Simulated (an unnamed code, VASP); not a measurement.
## One calculation of SrTiO3, two programs

Contents of INCAR:

```
SYSTEM = SrTiO3
ALGO = Normal
EDIFF = 1E-6
EDIFFG = -0.001
ENCUT = 600
GGA = PS
IBRION = 2
ISIF = 3
ISMEAR = 0
LASPH = .TRUE.
LCHARG = .FALSE.
LREAL = .FALSE.
LWAVE = .FALSE.
NELM = 100
NSW = 80
PREC = Accurate
SIGMA = 0.01
```

The input KPOINTS:

```
k-points
0
G
  8 8 8
  0 0 0
```

Contents of POSCAR:

```
SrTiO3
1.0
    3.8911204492      0.0000000000      0.0000000000
    0.0000000000      3.8911204492      0.0000000000
    0.0000000000      0.0000000000      3.8911204492
Sr Ti O
1 1 3
Direct
    0.5000000000      0.5000000000      0.5000000000
    0.0000000000      0.0000000000      0.0000000000
    0.5000000000      0.0000000000      0.0000000000
    0.0000000000      0.5000000000      0.0000000000
    0.0000000000      0.0000000000      0.5000000000
```

Input for the unnamed code:

```yaml
crystal:
  lattice:
    - [3.8911204496, 0.0, 0.0]
    - [0.0, 3.8911204496, 0.0]
    - [0.0, 0.0, 3.8911204496]
  atoms:
    - { symbol: Sr, position: [0.5, 0.5, 0.5] }
    - { symbol: Ti, position: [0.0, 0.0, 0.0] }
    - { symbol: O, position: [0.5, 0.0, 0.0] }
    - { symbol: O, position: [0.0, 0.5, 0.0] }
    - { symbol: O, position: [0.0, 0.0, 0.5] }
basis:
  ecutwfc: 420
kpoints:
  mp_grid: { grid: [8, 8, 8] }
hamiltonian:
  xc: pbesol
scf:
  occupations: { method: fixed }
output:
  forces: true
  stress: true
  eigenvalues: true
relax:
  adjacent_minimum: "off"
  f_tol: 0.001
  max_steps: 60
  cell: { stress_tol: 0.01 }
```

Alike in both runs: task relaxation of cell and atoms; functional PBEsol; k mesh 8 × 8 × 8; no spin polarisation.

|  | VASP | unnamed code |
| --- | --- | --- |
| version | VASP 6.6.1 | unnamed code |
| potentials or method | VASP PAW PBE potentials, release 64 (Sr_sv, Ti_sv, O) | scalar-relativistic, plane waves, PAW |
| plane-wave cutoff (eV) | 600 | 420 |
| occupations | gaussian, width 0.01 eV | fixed |
| valence electrons in the cell | 40 | 40 |

VASP gave:

| Item | Value |
| --- | --- |
| gap on the k mesh at the Fermi level, each at its own relaxed structure (eV) | 1.82 |
| relaxed volume (Å³/atom) | 11.82 |
| relaxed length of the cell vector where the two differ most in proportion (Å) | 3.895 |

Q: Estimate the unnamed code's values.

A: gap on the k mesh at the Fermi level, each at its own relaxed structure (eV): 1.85; relaxed volume (Å³/atom): 11.78; relaxed length of the cell vector where the two differ most in proportion (Å): 3.891.

VASP's potentials were made for PBE, not for PBEsol.

Run times:

- unnamed code: 3.6 s of wall time on 2 threads of an Intel Xeon 6975P-C (Granite Rapids), started by `dft run input.yaml --threads 2 --pin off --max-ram 5120MiB --backend cpu --events-out ev --progress --plain --runs-dir out`.

Each time is that of a single run on a host shared with other jobs, which can slow it. The unnamed code's time covers its whole relaxation, of 2 steps. The unnamed code was a development build. These times show the scale of the cost.
